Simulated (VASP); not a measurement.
The system is Mg5SiN2.

```
Mg Si N
1.0
     5.06476    0.00000    0.00000
    -2.53238    4.38621    0.00000
     0.00000    0.00000    5.32089
Mg Si N
5 1 2
Cartesian
  0.0000 2.9241 0.0000
  2.5324 1.4621 0.0000
  2.5324 0.0000 2.6604
  -1.2662 2.1931 2.6604
  1.2662 2.1931 2.6604
  0.0000 0.0000 0.0000
  0.0000 0.0000 3.3152
  0.0000 0.0000 2.0057
```

The cell was generated, and may not be a known phase.

| Item | Value |
| --- | --- |
| Program | VASP 6.6.1 |
| Task | relaxation of cell and atoms |
| Functional | PBE |
| Potentials or basis | VASP PAW PBE potentials, release 64 (Mg, Si, N) |
| Cutoff | 600 eV |
| k mesh | 3 × 3 × 2 |
| Occupations | gaussian, width 0.15 eV |
| Spin | no spin polarisation |

At the start: pressure 11.6 GPa; volume 14.78 Å³/atom.

**Question.** Where does the relaxation end?

**Answer.** Over 9 steps the energy falls by 111.0 meV/atom and the volume is 17.91 Å³/atom (+21.2 %); space group P6/mmm (No. 191, to 0.1 Å) before and after.

The path:
| step | energy change (eV) | largest force (eV/Å) | pressure (GPa) | volume (Å³) |
| --- | --- | --- | --- | --- |
| 1 | 0.0000 | 0.2133 | 11.57 | 118.20 |
| 2 | -0.7863 | 1.6546 | 0.58 | 137.36 |
| 3 | -0.8071 | 2.0316 | -1.44 | 142.94 |
| 4 | 0.1262 | 15.0142 | 5.77 | 148.21 |
| 5 | -0.8559 | 1.3343 | -1.12 | 143.61 |
| 6 | -0.8759 | 0.7485 | -0.85 | 144.01 |
| 7 | -0.8842 | 0.1315 | -0.46 | 144.51 |
| 8 | -0.8843 | 0.0242 | -0.50 | 144.46 |
| 9 | -0.8884 | 0.0170 | -0.12 | 143.25 |

Final structure:
```yaml
crystal:
  lattice:
    - [5.50802, 0.00000, 0.00000]
    - [-2.75401, 4.77009, 0.00000]
    - [0.00000, 0.00000, 5.45240]
  atoms:
    - { symbol: Mg, position: [0.33333, 0.66667, 0.00000] }
    - { symbol: Mg, position: [0.66667, 0.33333, 0.00000] }
    - { symbol: Mg, position: [0.50000, 0.00000, 0.50000] }
    - { symbol: Mg, position: [0.00000, 0.50000, 0.50000] }
    - { symbol: Mg, position: [0.50000, 0.50000, 0.50000] }
    - { symbol: Si, position: [0.00000, 0.00000, 0.00000] }
    - { symbol: N, position: [0.00000, 0.00000, 0.61591] }
    - { symbol: N, position: [0.00000, 0.00000, 0.38409] }
```

Caveat: the k points lie up to 0.58 Å⁻¹ apart in the final cell, too coarse for converged energies and pressures of a metal; the volume moved by over 15 % at a fixed basis, so the end points are rough.

Timing: the PBE cell relaxation behind this (8 atoms in its input) needed 3.2 min of wall time on one MPI rank of Intel Xeon (Emerald Rapids). Command: `mpirun -np 1 vasp_std > vasp.out`. The host was shared, so the time is rough.
